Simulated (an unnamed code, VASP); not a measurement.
## One calculation of SnSe2, two programs

Contents of POSCAR:

```
SnSe2
1.0
    3.8109987816      0.0000000000      0.0000000000
   -1.9054993908      3.3004217586      0.0000000000
    0.0000000000      0.0000000000      6.1370000000
Sn Se
1 2
Direct
    0.0000000000      0.0000000000      0.0000000000
    0.3428018202      0.6856036404      0.2500000000
    0.6761351535      0.3522703070      0.7500000000
```

The input INCAR.step1:

```
PREC     = Accurate       # precision mode
ENCUT    = 520            # plane-wave cutoff, eV
ISMEAR   = 0              # smearing method
SIGMA    = 0.05           # smearing width, eV
LREAL    = False          # projectors in reciprocal space
LASPH    = True           # aspherical terms in the spheres
NELM     = 60             # most SCF steps
NBANDS   = 20             # bands
GGA      = PE             # functional
ALGO     = Normal         # electronic algorithm
EDIFF    = 1E-4           # SCF threshold, eV
LWAVE    = True           # write WAVECAR
LCHARG   = False          # write CHGCAR
```

File INCAR.step2:

```
PREC     = Accurate       # precision mode
ENCUT    = 520            # plane-wave cutoff, eV
EDIFF    = 1E-6           # SCF threshold, eV
ISMEAR   = 0              # smearing method
SIGMA    = 0.05           # smearing width, eV
LREAL    = False          # projectors in reciprocal space
LASPH    = True           # aspherical terms in the spheres
NELM     = 60             # most SCF steps
ALGO     = Normal         # electronic algorithm
ISIF     = 2              # what is computed and relaxed
LWAVE    = False          # write WAVECAR
LCHARG   = False          # write CHGCAR
METAGGA  = R2SCAN         # meta-GGA
LMIXTAU  = True         
NBANDS   = 20             # bands
ISTART   = 1
```

Contents of KPOINTS:

```
regular mesh
0
Gamma
  12 12 6
```

Input for the unnamed code:

```yaml
crystal:
  lattice:
    - [3.8109987816, 0.0, 0.0]
    - [-1.9054993908, 3.3004217586, 0.0]
    - [0.0, 0.0, 6.137]
  atoms:
    - { symbol: Sn, position: [0.0, 0.0, 0.0] }
    - { symbol: Se, position: [0.3428018202, 0.6856036404, 0.25] }
    - { symbol: Se, position: [0.6761351535, 0.352270307, 0.75] }
basis:
  ecutwfc: 500
kpoints:
  mp_grid: { grid: [12, 12, 6] }
hamiltonian:
  xc: r2scan
scf:
  occupations: { method: gaussian, width: 0.05 }
output:
  forces: true
  stress: true
  eigenvalues: true
```

Change from the starting cell: all Se atoms moved +0.062 Å, as atom 2 along Cartesian [0 1 0].

Alike in both runs: task single point; functional r2SCAN; k mesh 12 × 12 × 6; occupations gaussian, width 0.05 eV; no spin polarisation.

```csv
,VASP,unnamed code
version,VASP 6.6.1,unnamed code
potentials or method,"VASP PAW PBE potentials, release 64 (Sn_d, Se)","scalar-relativistic, plane waves, PAW"
plane-wave cutoff (eV),520,500
valence electrons in the cell,26,46
```

|  | VASP | unnamed code | unnamed code less VASP |
| --- | --- | --- | --- |
| gap on the k mesh at the Fermi level (eV) | 1.00 | 1.00 | 0.000 |
| least direct gap on the mesh (eV) | 1.52 | 1.53 | +0.008 |
| pressure (GPa) | 3.5 | 3.4 | -0.07 |
| traceless stress, the component that is largest in VASP (GPa) | 0.90 | 0.91 | +0.011 |
| rms of the force components (eV/Å) | 0.282 | 0.276 | -0.0065 |

VASP's potentials were made for PBE, not for r2SCAN. Atom by atom the forces differ by 0.007 eV/Å (rms over components). The functional is the same, so the differences come from potentials, cutoffs and numerics. VASP's potentials hold 26 valence electrons a cell and the unnamed code's 46, so a difference there can come from the potentials and not from the codes.

How long it took:

- unnamed code: 89 s of wall time on 1 thread of an Intel Xeon at 2.7 GHz, started by `dft run input.yaml --threads 1 --pin off --max-ram 2560MiB --backend cpu --events-out ev --progress --plain --runs-dir out`.

Each run was timed once on a host shared with other jobs, which can slow it. A run may also have computed things that aren't shown. The unnamed code was a development build. These times show the scale of the cost.
